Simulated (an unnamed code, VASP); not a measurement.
## One calculation of N, two programs

```
N
1.0
     5.78454    0.00000    0.00000
     0.00000    5.78454    0.00000
     0.00000    0.00000    5.78454
N
8
Direct
  0.05455 0.05455 0.05455
  0.44545 0.94545 0.55455
  0.55455 0.44545 0.94545
  0.94545 0.55455 0.44545
  0.94545 0.94545 0.94545
  0.55455 0.05455 0.44545
  0.44545 0.55455 0.05455
  0.05455 0.44545 0.55455
```

Alike in both runs: functional r2SCAN; k mesh 3 × 3 × 3; occupations fermi-dirac, width 0.05 eV; no spin polarisation.

The unnamed code relaxed the structure, and its values are those at the end. VASP's run is a single point on that final structure, the one shown.

|  | VASP | unnamed code |
| --- | --- | --- |
| version | VASP 6.6.1 | unnamed code |
| potentials or method | VASP PAW PBE potentials, release 64 (N) | plane waves (500 eV) with PAW, scalar-relativistic |
| plane-wave cutoff (eV) | 520 | 500 |
| valence electrons in the cell | 40 | 40 |

```tsv
	VASP	unnamed code	unnamed code less VASP
pressure (GPa)	2.4	0.0	-2.44
rms of the force components (eV/Å)	1.333	0.004	-1.3287
```

VASP's potentials were made for PBE, not for r2SCAN. One of these differences is far larger than is usual between the two programs; its cause wasn't traced.

Noted on VASP's run: the standard files for N, O and F lose accuracy on very short bonds.
